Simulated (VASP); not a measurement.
Set up this calculation in VASP 6.6.1, as the native input.

* Task: single point
* Functional: PBE
* Potentials or basis: VASP PAW PBE potentials, release 64 (Li_sv, H)
* Cutoff: 520 eV
* k mesh: 14 × 10 × 6
* Occupations: gaussian, width 0.1 eV
* Spin: no spin polarisation
* Dipole correction: no
* Further INCAR settings: ALGO = Normal; EDIFF = 1e-06; NBANDS = 16

The structure of Li2H lies in POSCAR:

```
Li2H
1.0
    2.8228844800      0.0000000000      0.0000000000
    0.0000000000      4.1771411913      0.0000000000
    0.0000000000      0.0000000000      5.9846489786
Li H
4 2
Direct
    0.5000000000      0.0000000000      0.3933023466
    0.0000000000      0.5000000000      0.1468004337
    0.5000000000      0.0000000000      0.8531995663
    0.0000000000      0.5000000000      0.6066976534
    0.5000000000      0.5000000000      0.3898066524
    0.0000000000      0.0000000000      0.6101933476
```

One way to write it, as run:

INCAR

```
PREC = Accurate
ENCUT = 520
EDIFF = 1E-6
ISMEAR = 0
SIGMA = 0.1
LREAL = False
LASPH = True
NELM = 80
ALGO = Normal
ISIF = 2
LWAVE = False
LCHARG = False
GGA = PE
NBANDS = 16
```

KPOINTS

```
Automatic mesh
0
Gamma
  14 10 6
```

Potentials or basis: VASP PAW PBE potentials, release 64 (Li_sv, H).

The run is started by

```console
$ cat potpaw_PBE.64/Li_sv/POTCAR potpaw_PBE.64/H/POTCAR > POTCAR
$ mpirun -np 1 vasp_std > vasp.out
```

It gave:

```yaml
Largest_force: 0.006 eV/Å
Band_gap_on_the_k_mesh: zero (bands 7 and 8 overlap by 4.25 eV)
```

It took 100 s on 1 thread of AMD EPYC 9R45 96-Core Processor (Zen 5), on a shared host, peak memory 0.26 GiB.
